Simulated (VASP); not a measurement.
# SiC (Fm-3m) in VASP: a series of runs

SiC is run at these levels: LDA; tasks: relaxation of cell and atoms.

All numbers are computed with VASP 6.6.1; they aren't measurements. Logs are shortened: lines on timing, memory, paths and dates and some standing lists are left out, and cuts for length are marked.

### 1 The cell of the first run

It takes space group Fm-3m (No. 225, cubic). The conventional cell has a = 3.670 Å, b = 3.670 Å, c = 3.670 Å, α = 90.00°, β = 90.00°, γ = 90.00°. C (site symmetry m-3m) has 6 Si at 1.84 Å within 2.4 Å. Si (site symmetry m-3m) has 6 C at 1.84 Å within 2.4 Å.

### 2 Relaxation of cell and atoms, LDA, target pressure 187.5 GPa, at which the enthalpy is minimised

INCAR

```
ALGO     = Normal         # electronic algorithm
EDIFF    = 1E-7           # SCF threshold, eV
EDIFFG   = -0.004         # ionic threshold
ENCUT    = 600            # plane-wave cutoff, eV
GGA_COMPAT= False        
IBRION   = 2              # ionic algorithm
ISIF     = 3              # what is computed and relaxed
ISMEAR   = 0              # smearing method
LASPH    = True           # aspherical terms in the spheres
LCHARG   = False          # write CHGCAR
LREAL    = False          # projectors in reciprocal space
LWAVE    = False          # write WAVECAR
NELM     = 120            # most SCF steps
NELMIN   = 4            
NSW      = 70             # ionic steps
PREC     = Accurate       # precision mode
PSTRESS  = 1875.0       
SIGMA    = 0.02           # smearing width, eV
```

KPOINTS

```
k-points
0
Gamma
  16 16 16
```

POSCAR

```
SiC
1.0
    0.0000000000      1.8352113918      1.8352113918
    1.8352113918      0.0000000000      1.8352113918
    1.8352113918      1.8352113918      0.0000000000
C Si
1 1
Direct
    0.0000000000      0.0000000000      0.0000000000
    0.5000000000      0.5000000000      0.5000000000
```

Potentials or basis: VASP PAW LDA potentials, release 64 (C, Si).

On the command line:

```sh
$ cat potpaw_LDA.64/C/POTCAR potpaw_LDA.64/Si/POTCAR > POTCAR
$ mpirun -np 1 vasp_std > vasp.out
```

OUTCAR:

```text
EDIFF = 1E-7
   EDIFFG = -0.004
   ENCUT = 600
   IBRION = 2
   ISIF = 3
   ISMEAR = 0
   LASPH = True
   LREAL = False
   NELM = 120
   NELMIN = 4
   NSW = 70
   PREC = Accurate
   PSTRESS = 1875.0

 ion  position               nearest neighbor table
   1  0.000  0.000  0.000-   2 1.84   2 1.84   2 1.84   2 1.84   2 1.84   2 1.84
   2  0.500  0.500  0.500-   1 1.84   1 1.84   1 1.84   1 1.84   1 1.84   1 1.84

  LATTYP: Found a face centered cubic cell.
 ALAT       =     3.6704227836

  Lattice vectors:

 A1 = (   0.0000000000,   1.8352113918,   1.8352113918)
 A2 = (   1.8352113918,   0.0000000000,   1.8352113918)
 A3 = (   1.8352113918,   1.8352113918,   0.0000000000)

Analysis of symmetry for initial positions (statically):
=====================================================================
 Subroutine PRICEL returns:
 Original cell was already a primitive cell.

 Routine SETGRP: Setting up the symmetry group for a
 face centered cubic supercell.

 Subroutine GETGRP returns: Found 48 space group operations
 (whereof 48 operations were pure point group operations)
 out of a pool of 48 trial point group operations.

The static configuration has the point symmetry O_h .

Analysis of symmetry for dynamics (positions and initial velocities):
=====================================================================
 Subroutine PRICEL returns:
 Original cell was already a primitive cell.

 Routine SETGRP: Setting up the symmetry group for a
 face centered cubic supercell.

 Subroutine GETGRP returns: Found 48 space group operations
 (whereof 48 operations were pure point group operations)
 out of a pool of 48 trial point group operations.

The dynamic configuration has the point symmetry O_h .

 Subroutine INISYM returns: Found 48 space group operations
 (whereof 48 operations are pure point group operations),
 and found     1 'primitive' translations

----------------------------------------------------------------------------------------

                                     Primitive cell

  volume of cell :      12.3620

  direct lattice vectors                    reciprocal lattice vectors
     0.000000000  1.835211392  1.835211392    -0.272448178  0.272448178  0.272448178
     1.835211392  0.000000000  1.835211392     0.272448178 -0.272448178  0.272448178
     1.835211392  1.835211392  0.000000000     0.272448178  0.272448178 -0.272448178

[... 96 lines left out ...]
   EMIN   =  10.00;   EMAX   =-10.00  energy-range for DOS
   EFERMI =   0.00;   METHOD = LEGACY
   ISMEAR =     0;   SIGMA  =   0.02  broadening in eV -4-tet -1-fermi 0-gaus
   EFERMI_NEDOS =   21; number of points for ismear=-14 and -15
   IALGO  =     38    algorithm
   IMIX   =      4    mixing-type and parameters
     AMIX     =   0.40;   BMIX     =  1.00
     AMIX_MAG =   1.60;   BMIX_MAG =  1.00
  volume/ion in A,a.u.               =       6.18        41.71
  Fermi-wavevector in a.u.,A,eV,Ry     =   1.416040  2.675927 27.281969  2.005168
  Thomas-Fermi vector in A             =   2.537416
   LORBIT       =      0    0 simple, 1 ext, 2 COOP (PROOUT), +10 PAW based schemes
   GGA     = CA    functional components
   LHFCALC =     F    Hartree Fock is set to
   AEXX    =    0.0000 exact exchange contribution
   IVDW    =     0    specifies the selected vdW correction
   LEPSILON=     F    determine dielectric tensor
   LRPA    =     F    only Hartree local field effects (RPA)
 conjugate gradient relaxation of ions
 non-spin polarized calculation
 Gauss-broadening in eV      SIGMA  =   0.02
  energy-cutoff  :      600.00
  volume of cell :       12.36
 maximum number of plane-waves:       428
 NGX is ok and might be reduce to    24

--------------------------------------- Ionic step        1  -------------------------------------------

 number of electron       8.0000000 magnetization

 Free energy of the ion-electron system (eV)
  ---------------------------------------------------
  ext. energy  EPLUGINS =         0.00000000
  ---------------------------------------------------
  free energy    TOTEN  =       -14.12887919 eV

  energy without entropy =      -14.12887919  energy(sigma->0) =      -14.12887919

------------------------ aborting loop because EDIFF is reached ----------------------------------------

  FORCE on cell =-STRESS in cart. coord.  units (eV):
  Direction    XX          YY          ZZ          XY          YZ          ZX
  --------------------------------------------------------------------------------------
  -------------------------------------------------------------------------------------
  Total        9.7095093      9.7095093      9.7095093     -0.0000000      0.0000000      0.0000000
  in kB     1258.4025238   1258.4025238   1258.4025238     -0.0000000      0.0000000      0.0000000
  external PRESSURE =    -616.5974762 kB  Pullay stress =    1875.0000000 kB
[... 139 lines left out ...]
--------------------------------------- Ionic step        5  -------------------------------------------

 number of electron       8.0000000 magnetization

 Free energy of the ion-electron system (eV)
  ---------------------------------------------------
  ext. energy  EPLUGINS =         0.00000000
  ---------------------------------------------------
  free energy    TOTEN  =       -13.26076408 eV

  energy without entropy =      -13.26076408  energy(sigma->0) =      -13.26076408

 E-fermi :  19.1369     XC(G=0): -14.5408

 val. band max:       19.0076078809   @ k =   0.0000   0.0000   0.0000
 cond. band min:      19.5280703728   @ k =   0.5000   0.5000   0.0000
 fundamental gap:      0.5204624918
 Fermi energy:        19.1368797942

 k-point     1 :       0.0000    0.0000    0.0000
  band No.  band energies     occupation
      1      -4.1404      2.00000
      2      19.0076      2.00000
      3      19.0076      2.00000
      4      19.0076      2.00000
      5      27.9555      0.00000
      6      27.9555      0.00000
      7      27.9555      0.00000
      8      34.4553      0.00000
[... 243 lines left out ...]
 k-point    24 :      -0.0625    0.0625    0.0000
  band No.  band energies     occupation
      1      -3.8198      2.00000
      2      17.7029      2.00000
      3      18.0359      2.00000
      4      18.9502      2.00000
      5      27.5178      0.00000
      6      28.3105      0.00000
      7      29.1272      0.00000
      8      31.9107      0.00000

 [... further k-points ...]

------------------------ aborting loop because EDIFF is reached ----------------------------------------

  FORCE on cell =-STRESS in cart. coord.  units (eV):
  Direction    XX          YY          ZZ          XY          YZ          ZX
  --------------------------------------------------------------------------------------
  -------------------------------------------------------------------------------------
  Total       13.4176486     13.4176486     13.4176486     -0.0000000      0.0000000     -0.0000000
  in kB     1875.0174029   1875.0174029   1875.0174029     -0.0000000      0.0000000     -0.0000000
  external PRESSURE =       0.0174029 kB  Pullay stress =    1875.0000000 kB
[... 21 lines left out ...]
  energy  without entropy=      -13.2607640794  energy(sigma->0) =      -13.26076408

  enthalpy is  TOTEN    =         0.1567600137 eV   P V=       13.4175240931

 reached required accuracy - stopping structural energy minimisation
```

OSZICAR:

```text
N       E                     dE             d eps       ncg     rms          rms(c)
DAV:   1     0.634629287591E+01    0.63463E+01   -0.51438E+03  2336   0.108E+03
DAV:   2    -0.160409765973E+02   -0.22387E+02   -0.20751E+02  3368   0.117E+02
DAV:   3    -0.162536820525E+02   -0.21271E+00   -0.21271E+00  2824   0.139E+01
[... 39 lines left out ...]
DAV:   1    -0.132607743598E+02    0.22966E-01   -0.61996E-04  3088   0.248E-01    0.418E-02
DAV:   2    -0.132607663075E+02    0.80523E-05   -0.14946E-05  2600   0.302E-02    0.229E-02
DAV:   3    -0.132607643034E+02    0.20041E-05   -0.36120E-06  3136   0.141E-02    0.548E-03
DAV:   4    -0.132607640848E+02    0.21857E-06   -0.20608E-07  2152   0.338E-03    0.974E-04
DAV:   5    -0.132607640794E+02    0.53751E-08   -0.48779E-09  1168   0.734E-04
   5 F= 0.15676001E+00 E0= 0.15676001E+00  d E =-.181377E+00
```

It took 34 s on 1 thread of Intel Xeon Platinum 8259CL at 2.50GHz (Skylake/Cascade Lake), shared host; peak memory 0.14 GiB.

Results:

| Property | Result |
| --- | --- |
| Free energy | -13.2608 eV |
| Relaxed volume | 5.73 Å³/atom |
| Relaxed cell | a = 2.531 Å, b = 2.531 Å, c = 2.531 Å, α = 60.00°, β = 60.00°, γ = 60.00° |
| Space group after relaxing (to 0.1 Å) | Fm-3m (No. 225) |
| Energy change on relaxing (the run minimises the enthalpy) | +434.1 meV/atom |
| Ionic steps | 5 |
| Pressure after relaxing | 187.5 GPa |
| Band gap on the k mesh | 0.52 eV (least direct gap 6.44 eV) |

Step by step:
```csv
step,energy change (eV),largest force (eV/Å),pressure (GPa),volume (Å³)
1,0.0000,0.0000,125.84,12.36
2,7.2941,0.0000,598.84,8.58
3,0.7400,0.0000,178.71,11.58
4,0.8451,0.0000,185.93,11.48
5,0.8681,0.0000,187.50,11.47
```

Final structure:
```
CELL_PARAMETERS angstrom
0.00000 1.78972 1.78972
1.78972 0.00000 1.78972
1.78972 1.78972 0.00000
ATOMIC_POSITIONS crystal
C 0.00000 0.00000 0.00000
Si 0.50000 0.50000 0.50000
```

Levels at points of the mesh, in eV from the valence-band top:
```csv
k point,band 1,band 2,band 3,band 4,band 5,band 6,band 7,band 8
"(0.00, 0.00, 0.00)",-23.15,0.00,0.00,0.00,8.95,8.95,8.95,15.45
"(0.50, 0.00, 0.00)",-16.32,-14.88,-2.26,-2.26,7.19,7.19,8.51,13.78
"(0.50, 0.50, 0.00)",-13.55,-13.42,-5.92,-5.92,0.52,2.04,20.33,20.79
```

Caveat: the cell is relaxed towards a set pressure, so the run minimises the enthalpy, not the energy; semilocal functionals underestimate gaps, and a narrow one can read as zero.

### 3 Relaxation of cell and atoms, LDA, target pressure 75 GPa, at which the enthalpy is minimised

This run uses another cell than the first one, of 6.68 Å³/atom.

INCAR

```
SYSTEM = SiC
ALGO = Normal ; EDIFF = 1E-7
EDIFFG = -0.004 ; ENCUT = 600
GGA_COMPAT = .FALSE. ; IBRION = 2
ISIF = 3 ; ISMEAR = 0
LASPH = .TRUE. ; LCHARG = .FALSE.
LREAL = .FALSE. ; LWAVE = .FALSE.
NELM = 120 ; NELMIN = 4
NSW = 70 ; PREC = Accurate
PSTRESS = 750.0 ; SIGMA = 0.02
```

KPOINTS

```
k-points
0
G
  16 16 16
  0 0 0
```

POSCAR

```
SiC
1.0
    0.0000000000      1.8833475917      1.8833475917
    1.8833475917      0.0000000000      1.8833475917
    1.8833475917      1.8833475917      0.0000000000
C Si
1 1
Direct
    0.0000000000      0.0000000000      0.0000000000
    0.5000000000      0.5000000000      0.5000000000
```

Potentials or basis: VASP PAW LDA potentials, release 64 (C, Si).

On the command line:

```sh
$ cat potpaw_LDA.64/C/POTCAR potpaw_LDA.64/Si/POTCAR > POTCAR
$ mpirun -np 1 vasp_std > vasp.out
```

It took 20 s on 1 thread of Intel Xeon Platinum 8259CL at 2.50GHz (Skylake/Cascade Lake), shared host; peak memory 0.13 GiB.

It converged, with:

```yaml
Free_energy: -14.7596 eV
Relaxed_volume: 6.69 Å³/atom
Relaxed_cell: a = 2.665 Å, b = 2.665 Å, c = 2.665 Å, α = 60.00°, β = 60.00°, γ = 60.00°
Space_group_after_relaxing_to_0.1_Å: Fm-3m (No. 225)
Energy_change_on_relaxing_the_run_minimises_the_enthalpy: -4.3 meV/atom
Ionic_steps: 3
Pressure_after_relaxing: 75.0 GPa
Band_gap_on_the_k_mesh: 0.65 eV (least direct gap 5.85 eV)
```

The path:
| step | energy change (eV) | largest force (eV/Å) | pressure (GPa) | volume (Å³) |
| --- | --- | --- | --- | --- |
| 1 | 0.0000 | 0.0000 | 75.77 | 13.36 |
| 2 | -0.0289 | 0.0000 | 73.17 | 13.42 |
| 3 | -0.0086 | 0.0000 | 75.00 | 13.38 |

Final structure:
```cif
data_structure
_symmetry_space_group_name_H-M 'P 1'
_symmetry_Int_Tables_number 1
_cell_length_a 2.6647
_cell_length_b 2.6647
_cell_length_c 2.6647
_cell_angle_alpha 60.000
_cell_angle_beta 60.000
_cell_angle_gamma 60.000
_cell_volume 13.38
loop_
_atom_site_label
_atom_site_type_symbol
_atom_site_fract_x
_atom_site_fract_y
_atom_site_fract_z
_atom_site_occupancy
C1 C 0.00000 0.00000 0.00000 1
Si1 Si 0.50000 0.50000 0.50000 1
```

Levels at points of the mesh, in eV from the valence-band top:
```
           k point  band 1  band 2  band 3  band 4  band 5  band 6  band 7  band 8
(0.00, 0.00, 0.00)  -21.02    0.00    0.00    0.00    8.96    8.96    8.96   11.84
(0.50, 0.00, 0.00)  -14.91  -13.37   -1.68   -1.68    6.26    6.26    7.43   11.97
(0.50, 0.50, 0.00)  -12.50  -11.88   -5.20   -5.20    0.64    1.44   17.94   18.00
```

Caveat: the cell is relaxed towards a set pressure, so the run minimises the enthalpy, not the energy; semilocal functionals underestimate gaps, and a narrow one can read as zero.

### 4 Relaxation of cell and atoms, LDA, target pressure 30 GPa, at which the enthalpy is minimised

This run uses another cell than the first one, of 6.68 Å³/atom.

INCAR

```
SYSTEM = SiC
ALGO     = Normal         ! electronic algorithm
EDIFF    = 1E-7           ! SCF threshold, eV
EDIFFG   = -0.004         ! ionic threshold
ENCUT    = 600            ! plane-wave cutoff, eV
GGA      = CA             ! functional
GGA_COMPAT= .False.      
IBRION   = 2              ! ionic algorithm
ISIF     = 3              ! what is computed and relaxed
ISMEAR   = 0              ! smearing method
LASPH    = .True.         ! aspherical terms in the spheres
LCHARG   = .False.        ! write CHGCAR
LREAL    = .False.        ! projectors in reciprocal space
LWAVE    = .False.        ! write WAVECAR
NELM     = 120            ! most SCF steps
NELMIN   = 4            
NSW      = 70             ! ionic steps
PREC     = Accurate       ! precision mode
PSTRESS  = 300.0        
SIGMA    = 0.02           ! smearing width, eV
```

KPOINTS

```
k-points
0
Gamma
  16 16 16
  0 0 0
```

POSCAR is that of step 3.

On the command line:

```sh
$ cat potpaw_LDA.64/C/POTCAR potpaw_LDA.64/Si/POTCAR > POTCAR
$ mpirun -np 1 vasp_std > vasp.out
```

It took 74 s on 1 thread of Intel Xeon Platinum 8259CL at 2.50GHz (Skylake/Cascade Lake), shared host; peak memory 0.13 GiB.

It converged, with:

| Property | Result |
| --- | --- |
| Free energy | -15.1778 eV |
| Relaxed volume | 7.35 Å³/atom |
| Relaxed cell | a = 2.749 Å, b = 2.749 Å, c = 2.749 Å, α = 60.00°, β = 60.00°, γ = 60.00° |
| Space group after relaxing (to 0.1 Å) | Fm-3m (No. 225) |
| Energy change on relaxing (the run minimises the enthalpy) | -213.4 meV/atom |
| Ionic steps | 18 |
| Pressure after relaxing | 30.0 GPa |
| Band gap on the k mesh | zero (bands 4 and 5 overlap by 0.13 eV) |

The path:
```
step  energy change (eV)  largest force (eV/Å)  pressure (GPa)  volume (Å³)
   1              0.0000                0.0000           75.77        13.36
   2             -0.4760                0.0000          -17.01        17.40
   3             -0.4405                0.0000           27.98        14.77
   4             -0.4283                0.0000           29.78        14.70
   5             -0.4230                0.0000           30.55        14.68
   6             -0.4232                0.0000           30.53        14.68
   7             -0.4235                0.0000           30.48        14.68
   8             -0.4235                0.0000           30.48        14.68
   9             -0.4235                0.0000           30.48        14.68
  10             -0.4235                0.0000           30.48        14.68
  11             -0.4236                0.0000           30.47        14.68
  12             -0.4236                0.0000           30.46        14.68
  13             -0.4238                0.0000           30.44        14.68
  14             -0.4240                0.0000           30.40        14.68
  15             -0.4246                0.0000           30.33        14.68
  16             -0.4256                0.0000           30.17        14.69
  17             -0.4277                0.0000           29.86        14.70
  18             -0.4268                0.0000           30.00        14.70
```

Final structure:
```
C Si
1.0
     0.00000    1.94410    1.94410
     1.94410    0.00000    1.94410
     1.94410    1.94410    0.00000
C Si
1 1
Direct
  0.00000 0.00000 0.00000
  0.50000 0.50000 0.50000
```

Levels at points of the mesh, in eV from the Fermi level:
```tsv
k point	band 1	band 2	band 3	band 4	band 5	band 6	band 7	band 8
(0.00, 0.00, 0.00)	-19.86	-0.04	-0.04	-0.04	8.91	8.91	8.91	9.84
(0.50, 0.00, 0.00)	-14.14	-12.57	-1.41	-1.41	5.71	5.71	6.75	10.82
(0.50, 0.50, 0.00)	-12.01	-10.97	-4.83	-4.83	-0.14	1.90	16.41	16.41
```

Caveat: the cell is relaxed towards a set pressure, so the run minimises the enthalpy, not the energy; semilocal functionals underestimate gaps, and a narrow one can read as zero.

### 5 Relaxation of cell and atoms, LDA, target pressure 30 GPa, at which the enthalpy is minimised

This run uses another cell than the first one, of 7.33 Å³/atom.

INCAR

```
SYSTEM = SiC
ALGO = Normal ; EDIFF = 1E-7
EDIFFG = -0.004 ; ENCUT = 600
GGA_COMPAT = .False. ; IBRION = 2
ISIF = 3 ; ISMEAR = 0
LASPH = .True. ; LCHARG = .False.
LREAL = .False. ; LWAVE = .False.
NELM = 120 ; NELMIN = 4
NSW = 70 ; PREC = Accurate
PSTRESS = 300.0 ; SIGMA = 0.1
```

KPOINTS is that of step 4.

POSCAR

```
SiC
1.0
    0.0000000000      1.9428748213      1.9428748213
    1.9428748213      0.0000000000      1.9428748213
    1.9428748213      1.9428748213      0.0000000000
C Si
1 1
Direct
    0.0000000000      0.0000000000      0.0000000000
    0.5000000000      0.5000000000      0.5000000000
```

On the command line:

```sh
$ cat potpaw_LDA.64/C/POTCAR potpaw_LDA.64/Si/POTCAR > POTCAR
$ mpirun -np 1 vasp_std > vasp.out
```

It took 21 s on 1 thread of Intel Xeon Platinum 8259CL at 2.50GHz (Skylake/Cascade Lake), shared host; peak memory 0.14 GiB.

It converged, with:

| Item | Value |
| --- | --- |
| Free energy | -15.1804 eV |
| Relaxed volume | 7.35 Å³/atom |
| Relaxed cell | a = 2.749 Å, b = 2.749 Å, c = 2.749 Å, α = 60.00°, β = 60.00°, γ = 60.00° |
| Space group after relaxing (to 0.1 Å) | Fm-3m (No. 225) |
| Energy change on relaxing (the run minimises the enthalpy) | -2.7 meV/atom |
| Ionic steps | 3 |
| Pressure after relaxing | 30.0 GPa |
| Band gap on the k mesh | zero (bands 4 and 5 overlap by 0.13 eV) |

The path:
```tsv
step	energy change (eV)	largest force (eV/Å)	pressure (GPa)	volume (Å³)
1	0.0000	0.0000	30.76	14.67
2	-0.0137	0.0000	28.78	14.74
3	-0.0053	0.0000	30.00	14.70
```

Final structure:
```
C Si
1.0
     0.00000    1.94411    1.94411
     1.94411    0.00000    1.94411
     1.94411    1.94411    0.00000
C Si
1 1
Cartesian
  0.0000 0.0000 0.0000
  1.9441 1.9441 1.9441
```

Levels at points of the mesh, in eV from the Fermi level:
```
           k point  band 1  band 2  band 3  band 4  band 5  band 6  band 7  band 8
(0.00, 0.00, 0.00)  -19.89   -0.07   -0.07   -0.07    8.88    8.88    8.88    9.80
(0.50, 0.00, 0.00)  -14.17  -12.60   -1.45   -1.45    5.68    5.68    6.71   10.79
(0.50, 0.50, 0.00)  -12.05  -11.00   -4.87   -4.87   -0.17    1.86   16.38   16.45
```

Caveat: the cell is relaxed towards a set pressure, so the run minimises the enthalpy, not the energy; semilocal functionals underestimate gaps, and a narrow one can read as zero.

### 6 Summary

| cell | smearing | gap on the mesh (eV) | pressure (GPa) |
| --- | --- | --- | --- |
| relaxed to 187.5 GPa from a = 2.595 Å, angles 60.0°, 2 atoms | gaussian 0.02 eV | 0.52 | 187.5 |
| relaxed to 75 GPa from a = 2.663 Å, angles 60.0°, 2 atoms | gaussian 0.02 eV | 0.65 | 75.0 |
| relaxed to 30 GPa from a = 2.663 Å, angles 60.0°, 2 atoms | gaussian 0.02 eV | none | 30.0 |
| relaxed to 30 GPa from a = 2.748 Å, angles 60.0°, 2 atoms | gaussian 0.1 eV | none | 30.0 |

Alike in all rows: task relaxation of cell and atoms; level LDA; potentials or basis VASP PAW LDA potentials, release 64 (C, Si); no spin polarisation; k mesh 16 × 16 × 16; cutoff (eV) 600.

Caveats: the cell is relaxed towards a set pressure, so the run minimises the enthalpy, not the energy; semilocal functionals underestimate gaps, and a narrow one can read as zero.

Absolute energies hang on the potentials; compare differences alone.

The gap in the log of VASP goes by the Fermi energy; the results here count the filled bands.